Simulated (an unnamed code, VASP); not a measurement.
**One calculation of MgO, two programs**

File INCAR:

```
PREC = Accurate
ENCUT = 840
EDIFF = 1E-6
ISMEAR = 0
SIGMA = 0.01
LREAL = False
LASPH = True
NELM = 120
ALGO = Normal
ISIF = 2
LWAVE = False
LCHARG = True
GGA = PE
LELF = True
LVHAR = True
NBANDS = 15
GGA_COMPAT = False
```

File KPOINTS:

```
regular mesh
0
Gamma
  8 8 8
```

File POSCAR:

```
MgO
1.0
    0.0000000000      2.1059355641      2.1420708143
    2.1059355641      0.0000000000      2.1420708143
    2.1059355641      2.1059355641      0.0000000000
Mg O
1 1
Direct
    0.0000000000      0.0000000000      0.0000000000
    0.5000000000      0.5000000000      0.5000000000
```

Input for the unnamed code:

```yaml
crystal:
  lattice:
    - [0.0, 2.1059355641, 2.1420708143]
    - [2.1059355641, 0.0, 2.1420708143]
    - [2.1059355641, 2.1059355641, 0.0]
  atoms:
    - { symbol: Mg, position: [0.0, 0.0, 0.0] }
    - { symbol: O, position: [0.5, 0.5, 0.5] }
basis:
  ecutwfc: 420
kpoints:
  mp_grid: { grid: [8, 8, 8] }
  band_path:
    path:
      - [0.0, 0.0, 0.0]
      - [0.0, 0.0, 0.0]
      - [0.3, 0.3, 0.0]
      - [0.0, 0.3, 0.3]
      - [0.5, 0.5, 0.5]
      - [0.0, 0.0, 0.5]
      - [0.5, 0.5, 0.5]
      - [0.0, 0.0, 0.5]
    npoints: 1
hamiltonian:
  xc: pbe
  pseudopotentials: { kind: paw, paw: { folder: soft_1 } }
scf:
  occupations: { method: fixed }
  n_extra_bands: 5
output:
  forces: true
  stress: true
  eigenvalues: true
```

Alike in both runs: task single point; functional PBE; k mesh 8 × 8 × 8; no spin polarisation.

|  | VASP | unnamed code |
| --- | --- | --- |
| version | VASP 6.6.1 | unnamed code |
| potentials or method | VASP PAW PBE potentials, release 64 (Mg_sv, O) | scalar-relativistic, plane waves, PAW |
| plane-wave cutoff (eV) | 840 | 420 |
| occupations | gaussian, width 0.01 eV | fixed |
| valence electrons in the cell | 16 | 16 |

```csv
,VASP,unnamed code,unnamed code less VASP
gap on the k mesh at the Fermi level (eV),4.55,4.56,+0.006
least direct gap on the mesh (eV),4.55,4.56,+0.006
pressure (GPa),2.1,2.1,+0.01
"traceless stress, the component that is largest in VASP (GPa)",-2.16,-2.11,+0.053
```

Time and hardware:

- unnamed code: 0.51 s of wall time on 4 threads of an Arm Neoverse V1, started by `dft run input.yaml --threads 4 --pin off --max-ram 10240MiB --backend cpu --events-out ev --progress --plain --runs-dir out`.

Each time is that of a single run on a shared host, so it is rough. A run may also have computed things that aren't shown. The unnamed code was a development build.
